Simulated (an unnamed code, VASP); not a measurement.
## SiGe in VASP and in the unnamed code

```
Si Ge
1.0
     3.92065    0.00000    0.00000
    -1.96033    3.39538    0.00000
     0.00000    0.00000   18.67602
Si Ge
2 2
Direct
  0.33333 0.66667 0.27244
  0.66667 0.33333 0.50739
  0.66667 0.33333 0.24095
  0.00000 0.00000 0.47590
```

Alike in both runs: task single point; functional PBE; dispersion D3(BJ); k mesh 9 × 9 × 1; occupations gaussian, width 0.1 eV; no spin polarisation.

```csv
,VASP,unnamed code
version,VASP 6.6.1,unnamed code
potentials or method,"VASP PAW PBE potentials, release 64 (Si, Ge_d), cutoff 410 eV","scalar-relativistic, plane waves, PAW"
valence electrons in the cell,36,36
```

VASP gave:

* gap on the k mesh at the Fermi level (eV): 0.01
* least direct gap on the mesh (eV): 0.01
* rms of the force components (eV/Å): 0.054

**Question.** Estimate the unnamed code's values.

**Answer.** gap on the k mesh at the Fermi level (eV): 0.01; least direct gap on the mesh (eV): 0.01; rms of the force components (eV/Å): 0.056.

How long it took:

- unnamed code: 5.9 s of wall time on 1 thread of an Arm Neoverse V2, started by `dft run input.yaml --threads 1 --pin off --max-ram 3072MiB --backend cpu --events-out ev --progress --plain --runs-dir out`.

Each run was timed once on a shared host, so it is rough. A run may also have computed things that aren't shown. The unnamed code was a development build.
